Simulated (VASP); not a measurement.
Na2Hf2Cd:

```
Na Hf Cd
1.0
     4.99020    0.00000    0.00000
    -2.49510    4.32164    0.00000
     0.00000    0.00000    5.85372
Na Hf Cd
2 2 1
Direct
  0.00000 0.00000 0.50000
  0.00000 0.00000 0.00000
  0.66667 0.33333 0.23598
  0.66667 0.33333 0.76402
  0.33333 0.66667 0.50000
```

The cell was generated, and may not be a known phase.

| Item | Value |
| --- | --- |
| Program | VASP 6.6.1 |
| Task | relaxation of cell and atoms |
| Functional | PBE |
| Potentials or basis | VASP PAW PBE potentials, release 64 (Na_pv, Hf_pv, Cd) |
| Cutoff | 500 eV |
| k mesh | 4 × 4 × 3 |
| Occupations | gaussian, width 0.2 eV |
| Spin | no spin polarisation |

At the start: pressure 1.9 GPa; volume 25.25 Å³/atom.

Q: How do energy, volume and symmetry change on relaxing?

A: Over 7 steps the energy falls by 77.9 meV/atom and the volume is 26.59 Å³/atom (+5.3 %); space group P-6m2 (No. 187, to 0.1 Å) before and after.

The path:
```
step  energy change (eV)  largest force (eV/Å)  pressure (GPa)  volume (Å³)
   1              0.0000                1.9057            1.92       126.24
   2             -0.2964                0.8107           -0.10       131.84
   3             -0.3549                0.0692           -0.93       135.98
   4             -0.3785                0.3004            0.13       133.11
   5             -0.3785                0.2876            0.09       133.19
   6             -0.3877                0.1372            0.11       133.05
   7             -0.3897                0.0232            0.15       132.94
```

Final structure:
```
Na Hf Cd
1.0
     5.18948    0.00000    0.00000
    -2.59474    4.49422    0.00000
     0.00000    0.00000    5.70011
Na Hf Cd
2 2 1
Direct
  0.00000 0.00000 0.50000
  0.00000 0.00000 0.00000
  0.66667 0.33333 0.26143
  0.66667 0.33333 0.73857
  0.33333 0.66667 0.50000
```

Caveat: the k points lie up to 0.37 Å⁻¹ apart in the final cell, too coarse for converged energies and pressures of a metal.

Run time: the PBE cell relaxation behind this (5 atoms in its input) took 2 min on one MPI rank of Intel Xeon 8481C. Command: `mpirun -np 1 vasp_std > vasp.out`. The host was shared, so the time is rough.
